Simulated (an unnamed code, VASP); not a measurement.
CsGa in VASP and in the unnamed code

```
Cs Ga
1.0
     4.01502    0.00000    0.00000
     0.00000    4.01502    0.00000
     0.00000    0.00000    4.01502
Cs Ga
1 1
Direct
  0.00000 0.00000 0.00000
  0.50000 0.50000 0.50000
```

Alike in both runs: task relaxation of cell and atoms; functional PBE; k mesh 4 × 4 × 4; occupations gaussian, width 0.1 eV; no spin polarisation.

```csv
,VASP,unnamed code
version,VASP 6.6.1,unnamed code
potentials or method,"VASP PAW PBE potentials, release 64 (Cs_sv, Ga_d), cutoff 600 eV","scalar-relativistic, plane waves, PAW"
valence electrons in the cell,22,22
```

|  | VASP | unnamed code | unnamed code less VASP |
| --- | --- | --- | --- |
| gap on the k mesh at the Fermi level, each at its own relaxed structure (eV) | none | none | - |
| relaxed volume (Å³/atom) | 45.05 | 43.66 | -1.386 |
| relaxed length of the cell vector where the two differ most in proportion (Å) | 4.483 | 4.436 | -0.0465 |

A gap of «none» marks a metal or a gap that the smearing closes.

The k mesh is coarse, so the values compare programs but aren't converged. Neither program's run includes spin-orbit coupling. Noted on VASP's run: the volume moved by over 15 %.

Run times:

- unnamed code: 4.8 s of wall time on 1 thread of an Intel Xeon Platinum 8488C (Sapphire Rapids), started by `dft run input.yaml --threads 1 --pin off --max-ram 2560MiB --backend cpu --events-out ev --progress --plain --runs-dir out`.

Each time is that of a single run on a host shared with other jobs, which can slow it. The unnamed code's time covers its whole relaxation, of 5 steps. The unnamed code was a development build. These times show the scale of the cost.
